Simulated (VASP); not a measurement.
# InSb (l) (Imm2) in VASP: further runs, part 2 of 2

VASP 6.6.1.

## 3. Single point, LDA

INCAR reads:

```
ALGO = Normal
EDIFF = 1E-6
ENCUT = 500
GGA = CA
GGA_COMPAT = False
ISIF = 2
ISMEAR = 0
LASPH = True
LCHARG = False
LREAL = False
LWAVE = False
NBANDS = 26
NELM = 120
PREC = Accurate
SIGMA = 0.1
```

KPOINTS reads:

```
k-points
0
Gamma
  10 8 10
```

POSCAR reads:

```
InSb
1.0
    4.5465033448      0.0000000000      0.0000000000
    0.0000000000      6.4297266917      0.0000000000
    0.0000000000      0.0000000000      4.5735483653
In Sb
2 2
Direct
    0.0000000000      0.0004703890      0.0000000000
    0.5000000000      0.5004703890      0.5000000000
    0.0000000000      0.2495296110      0.5000000000
    0.5000000000      0.7495296110      0.0000000000
```

Potentials or basis: VASP PAW LDA potentials, release 64 (In_d, Sb).

Launch:

```bash
> cat potpaw_LDA.64/In_d/POTCAR potpaw_LDA.64/Sb/POTCAR > POTCAR
> mpirun -np 1 vasp_std > vasp.out
```

OUTCAR:

```text
EDIFF = 1E-6
   ENCUT = 500
   GGA = CA
   ISIF = 2
   ISMEAR = 0
   LASPH = True
   LREAL = False
   NELM = 120
   PREC = Accurate

 ion  position               nearest neighbor table
   1  0.000  0.000  0.000-   4 2.79   4 2.79   3 2.79   3 2.79
   2  0.500  0.500  0.500-   3 2.79   3 2.79   4 2.79   4 2.79
   3  0.000  0.250  0.500-   2 2.79   2 2.79   1 2.79   1 2.79
   4  0.500  0.750  0.000-   1 2.79   1 2.79   2 2.79   2 2.79

  LATTYP: Found a simple orthorhombic cell.
 ALAT       =     4.5465033448
 B/A-ratio  =     1.0059485320
 C/A-ratio  =     1.4142135624

  Lattice vectors:

 A1 = (  -4.5465033448,   0.0000000000,   0.0000000000)
 A2 = (   0.0000000000,   0.0000000000,   4.5735483653)
 A3 = (   0.0000000000,   6.4297266917,   0.0000000000)

Analysis of symmetry for initial positions (statically):
=====================================================================
 Subroutine PRICEL returns following result:

  LATTYP: Found a body centered orthorhombic cell.
 ALAT       =     4.5465033448
 B/A-ratio  =     1.0059485320
 C/A-ratio  =     1.4142135624

  Lattice vectors:

 A1 = (   2.2732516724,   3.2148633458,   2.2867741826)
 A2 = (  -2.2732516724,   3.2148633458,  -2.2867741826)
 A3 = (  -2.2732516724,  -3.2148633458,   2.2867741826)

   2 primitive cells build up your supercell.

 Routine SETGRP: Setting up the symmetry group for a
 simple orthorhombic supercell.

 Subroutine GETGRP returns: Found  4 space group operations
 (whereof  4 operations were pure point group operations)
 out of a pool of  8 trial point group operations.

The static configuration has the point symmetry C_2v.

Analysis of symmetry for dynamics (positions and initial velocities):
[... 132 lines left out ...]
   TEBEG  =    0.0;   TEEND  =   0.0 temperature during run
   PSTRESS=    0.0 pullay stress
   NELECT =      36.0000    total number of electrons
   NUPDOWN=      -1.0000    fix difference up-down
   EMIN   =  10.00;   EMAX   =-10.00  energy-range for DOS
   EFERMI =   0.00;   METHOD = LEGACY
   ISMEAR =     0;   SIGMA  =   0.10  broadening in eV -4-tet -1-fermi 0-gaus
   EFERMI_NEDOS =   21; number of points for ismear=-14 and -15
   IALGO  =     38    algorithm
   IMIX   =      4    mixing-type and parameters
     AMIX     =   0.40;   BMIX     =  1.00
     AMIX_MAG =   1.60;   BMIX_MAG =  1.00
  volume/ion in A,a.u.               =      33.42       225.56
  Fermi-wavevector in a.u.,A,eV,Ry     =   1.057145  1.997714 15.205267  1.117556
  Thomas-Fermi vector in A             =   2.192407
   LORBIT       =      0    0 simple, 1 ext, 2 COOP (PROOUT), +10 PAW based schemes
   GGA     = CA    functional components
   LHFCALC =     F    Hartree Fock is set to
   AEXX    =    0.0000 exact exchange contribution
   IVDW    =     0    specifies the selected vdW correction
   LEPSILON=     F    determine dielectric tensor
   LRPA    =     F    only Hartree local field effects (RPA)
 non-spin polarized calculation
 Gauss-broadening in eV      SIGMA  =   0.10
  energy-cutoff  :      500.00
  volume of cell :      133.70
 maximum number of plane-waves:      3416
 NGX is ok and might be reduce to    36
   NGX = 17   NGY = 23   NGZ = 17

 number of electron      36.0000011 magnetization

 Free energy of the ion-electron system (eV)
  ---------------------------------------------------
  ext. energy  EPLUGINS =         0.00000000
  ---------------------------------------------------
  free energy    TOTEN  =       -16.43249102 eV

  energy without entropy =      -16.43222351  energy(sigma->0) =      -16.43235726

 E-fermi :   5.1292     XC(G=0):  -9.0638

 val. band max:        5.0871650798   @ k =   0.0000   0.0000   0.0000
 cond. band min:       5.4982201532   @ k =   0.5000   0.5000   0.0000
 fundamental gap:      0.4110550734
 Fermi energy:         5.1291897051

 k-point     1 :       0.0000    0.0000    0.0000
  band No.  band energies     occupation
      1      -9.6127      2.00000
      2      -9.5240      2.00000
      3      -9.5237      2.00000
      4      -9.5232      2.00000
      5      -9.4764      2.00000
      6      -9.4753      2.00000
[... 685 lines left out ...]
     25      11.1933      0.00000
     26      11.1933      0.00000

 [... further k-points ...]
[... 5 lines left out ...]
  --------------------------------------------------------------------------------------
  -------------------------------------------------------------------------------------
  Total        0.3409543      0.2474133      0.0307641      0.0000000      0.0000000      0.0000000
  in kB        4.0858594      2.9649018      0.3686647      0.0000000      0.0000000      0.0000000
  external PRESSURE =       2.4731420 kB  Pullay stress =       0.0000000 kB

 VOLUME and BASIS-vectors are now :
 -----------------------------------------------------------------------------
  energy-cutoff  :      500.00
  volume of cell :      133.70
      direct lattice vectors                 reciprocal lattice vectors
     4.546503345  0.000000000  0.000000000     0.219949250  0.000000000  0.000000000
     0.000000000  6.429726692  0.000000000     0.000000000  0.155527606  0.000000000
     0.000000000  0.000000000  4.573548365     0.000000000  0.000000000  0.218648612

 POSITION                                       TOTAL-FORCE (eV/Angst)
 -----------------------------------------------------------------------------------
      0.00000      0.00302      0.00000         0.000000      0.004739      0.000000
      2.27325      3.21789      2.28677        -0.000000      0.004739      0.000000
      0.00000      1.60441      2.28677         0.000000     -0.004739      0.000000
      2.27325      4.81927      0.00000         0.000000     -0.004739      0.000000
 -----------------------------------------------------------------------------------
    total drift:                                0.000000     -0.000319      0.000000

  FREE ENERGIE OF THE ION-ELECTRON SYSTEM (eV)
  ---------------------------------------------------
  free  energy   TOTEN  =       -16.4324910180 eV

  energy  without entropy=      -16.4322235100  energy(sigma->0) =      -16.43235726
```

It took 5.8 min on 1 thread of Intel Xeon 6975P-C, shared host; peak memory 0.58 GiB.

What came out:

```yaml
Free_energy: -16.4325 eV
Pressure: 0.2 GPa
Largest_force: 0.005 eV/Å
```

Forces on the atoms (eV/Å):
```
In   0.000  0.005  0.000
In   0.000  0.005  0.000
Sb   0.000 -0.005  0.000
Sb   0.000 -0.005  0.000
```

Levels at points of the mesh, in eV from the Fermi level:
| k point | band 14 | band 15 | band 16 | band 17 | band 18 | band 19 | band 20 | band 21 | band 22 | band 23 |
| --- | --- | --- | --- | --- | --- | --- | --- | --- | --- | --- |
| (0.00, 0.00, 0.00) | -2.43 | -2.37 | -0.33 | -0.08 | -0.05 | -0.04 | 1.12 | 1.20 | 2.83 | 2.85 |
| (0.50, 0.00, 0.00) | -5.09 | -2.89 | -2.89 | -1.19 | -1.19 | 1.87 | 1.87 | 4.32 | 4.32 | 4.42 |
| (0.00, 0.50, 0.00) | -3.80 | -1.57 | -1.57 | -1.52 | -1.52 | 1.40 | 1.40 | 2.40 | 2.40 | 5.23 |
| (0.50, 0.50, 0.00) | -5.81 | -1.13 | -1.13 | -1.09 | -1.09 | 0.37 | 0.37 | 3.69 | 3.69 | 3.71 |
| (0.00, 0.00, 0.50) | -5.09 | -2.90 | -2.90 | -1.14 | -1.14 | 1.94 | 1.94 | 4.35 | 4.35 | 4.44 |
| (0.50, 0.00, 0.50) | -6.11 | -2.39 | -2.39 | -2.38 | -2.38 | 1.17 | 1.17 | 1.19 | 1.19 | 8.07 |
| (0.00, 0.50, 0.50) | -5.82 | -1.09 | -1.09 | -1.08 | -1.08 | 0.42 | 0.42 | 3.72 | 3.72 | 3.73 |
| (0.50, 0.50, 0.50) | -6.00 | -3.01 | -3.01 | -2.89 | -2.89 | 3.46 | 3.46 | 3.87 | 3.87 | 4.14 |

Caveat: spin-orbit coupling is left out, which moves the levels of the heavy elements.

## 4. Single point, LDA

INCAR reads:

```
SYSTEM = InSb
PREC = Accurate
ENCUT = 500
EDIFF = 1E-6
ISMEAR = 0
SIGMA = 0.1
LREAL = .False.
LASPH = .True.
NELM = 120
ALGO = Normal
ISIF = 2
LWAVE = .False.
LCHARG = .False.
NBANDS = 26
GGA_COMPAT = .False.
```

KPOINTS reads:

```
Automatic mesh
0
Gamma
  10 8 10
  0 0 0
```

POSCAR reads:

```
InSb
1.0
    4.5465033448      0.0000000000      0.0000000000
    0.0000000000      6.4297266917      0.0000000000
    0.0000000000      0.0000000000      4.5785151486
In Sb
2 2
Direct
    0.0000000000      0.0000000000      0.0000000000
    0.5000000000      0.5000000000      0.5000000000
    0.0000000000      0.2500000000      0.5000000000
    0.5000000000      0.7500000000      0.0000000000
```

Potentials or basis: VASP PAW LDA potentials, release 64 (In_d, Sb).

Launch:

```bash
> cat potpaw_LDA.64/In_d/POTCAR potpaw_LDA.64/Sb/POTCAR > POTCAR
> mpirun -np 1 vasp_std > vasp.out
```

OUTCAR:

```text
SYSTEM = InSb
   PREC = Accurate
   ENCUT = 500
   EDIFF = 1E-6
   ISMEAR = 0
   LREAL = .False.
   LASPH = .True.
   NELM = 120
   ISIF = 2

 ion  position               nearest neighbor table
   1  0.000  0.000  0.000-   4 2.78   4 2.78   3 2.80   3 2.80
   2  0.500  0.500  0.500-   3 2.78   3 2.78   4 2.80   4 2.80
   3  0.000  0.250  0.500-   2 2.78   2 2.78   1 2.80   1 2.80
   4  0.500  0.750  0.000-   1 2.78   1 2.78   2 2.80   2 2.80

  LATTYP: Found a simple orthorhombic cell.
 ALAT       =     4.5465033448
 B/A-ratio  =     1.0070409722
 C/A-ratio  =     1.4142135624

  Lattice vectors:

 A1 = (  -4.5465033448,   0.0000000000,   0.0000000000)
 A2 = (   0.0000000000,   0.0000000000,   4.5785151486)
 A3 = (   0.0000000000,   6.4297266917,   0.0000000000)

Analysis of symmetry for initial positions (statically):
=====================================================================
 Subroutine PRICEL returns following result:

  LATTYP: Found a body centered orthorhombic cell.
 ALAT       =     4.5465033448
 B/A-ratio  =     1.0070409722
 C/A-ratio  =     1.4142135624

[... 184 lines left out ...]
  ext. energy  EPLUGINS =         0.00000000
  ---------------------------------------------------
  free energy    TOTEN  =       -16.43208955 eV

  energy without entropy =      -16.43181770  energy(sigma->0) =      -16.43195363

 E-fermi :   5.1151     XC(G=0):  -9.0592

 val. band max:        5.0722199210   @ k =   0.0000   0.0000   0.0000
 cond. band min:       5.4881346823   @ k =   0.5000   0.5000   0.0000
 fundamental gap:      0.4159147613
 Fermi energy:         5.1150582104

 k-point     1 :       0.0000    0.0000    0.0000
  band No.  band energies     occupation
      1      -9.6218      2.00000
      2      -9.5348      2.00000
      3      -9.5326      2.00000
      4      -9.5318      2.00000
      5      -9.4874      2.00000
      6      -9.4835      2.00000
[... 685 lines left out ...]
     25      11.1858      0.00000
     26      11.1858      0.00000

 [... further k-points ...]
[... 5 lines left out ...]
  --------------------------------------------------------------------------------------
  -------------------------------------------------------------------------------------
  Total        0.4373442      0.2155193     -0.1551725      0.0000000      0.0000000      0.0000000
  in kB        5.2352724      2.5798956     -1.8575081      0.0000000      0.0000000      0.0000000
  external PRESSURE =       1.9858866 kB  Pullay stress =       0.0000000 kB

 VOLUME and BASIS-vectors are now :
 -----------------------------------------------------------------------------
  energy-cutoff  :      500.00
  volume of cell :      133.84
      direct lattice vectors                 reciprocal lattice vectors
     4.546503345  0.000000000  0.000000000     0.219949250  0.000000000  0.000000000
     0.000000000  6.429726692  0.000000000     0.000000000  0.155527606  0.000000000
     0.000000000  0.000000000  4.578515149     0.000000000  0.000000000  0.218411421

 POSITION                                       TOTAL-FORCE (eV/Angst)
 -----------------------------------------------------------------------------------
      0.00000      0.00000      0.00000         0.000000      0.055519     -0.000000
      2.27325      3.21486      2.28926        -0.000000      0.055519     -0.000000
      0.00000      1.60743      2.28926         0.000000     -0.055519     -0.000000
      2.27325      4.82230      0.00000         0.000000     -0.055519      0.000000
 -----------------------------------------------------------------------------------
    total drift:                                0.000000     -0.000115      0.000000

  FREE ENERGIE OF THE ION-ELECTRON SYSTEM (eV)
  ---------------------------------------------------
  free  energy   TOTEN  =       -16.4320895506 eV

  energy  without entropy=      -16.4318177012  energy(sigma->0) =      -16.43195363
```

stdout:

```text
POSCAR found type information on POSCAR InSb
 POSCAR found :  2 types and       4 ions
 scaLAPACK will be used
 LDA part: xc-table for (Slater(with rela. corr.)+CA(PZ))
 , standard interpolation
 POSCAR, INCAR and KPOINTS ok, starting setup
 FFT: planning ... GRIDC
 FFT: planning ... GRID_SOFT
 FFT: planning ... GRID
 WAVECAR not read
 entering main loop
```

Run time: 6.8 min. Hardware: 1 thread of Intel Xeon 6975P-C, shared host; peak memory 0.58 GiB.

Results:

```yaml
Free_energy: -16.4321 eV
Pressure: 0.2 GPa
Largest_force: 0.056 eV/Å
```

Forces in eV/Å, atoms in the order of the input:
```
In   0.000  0.056  0.000
In   0.000  0.056  0.000
Sb   0.000 -0.056  0.000
Sb   0.000 -0.056  0.000
```

Caveat: spin-orbit coupling is left out, which moves the levels of the heavy elements.

## 5. Summary

```csv
cell,k mesh,pressure (GPa),largest force (eV/Å)
"a = 4.547, b = 6.430, c = 4.579 Å, 4 atoms",4 × 4 × 4,0.4,0.06
"a = 4.547, b = 6.430, c = 4.574 Å, 4 atoms",10 × 8 × 10,0.2,-
"a = 4.547, b = 6.430, c = 4.579 Å, 4 atoms",10 × 8 × 10,0.2,0.06
```

Alike in all rows: task single point; level LDA; potentials or basis VASP PAW LDA potentials, release 64 (In_d, Sb); no spin polarisation; cutoff (eV) 500; smearing gaussian 0.1 eV.

Caveats: spin-orbit coupling is left out, which moves the levels of the heavy elements.

Total energies depend on the potentials used, so only differences within one code and one set of settings carry meaning.
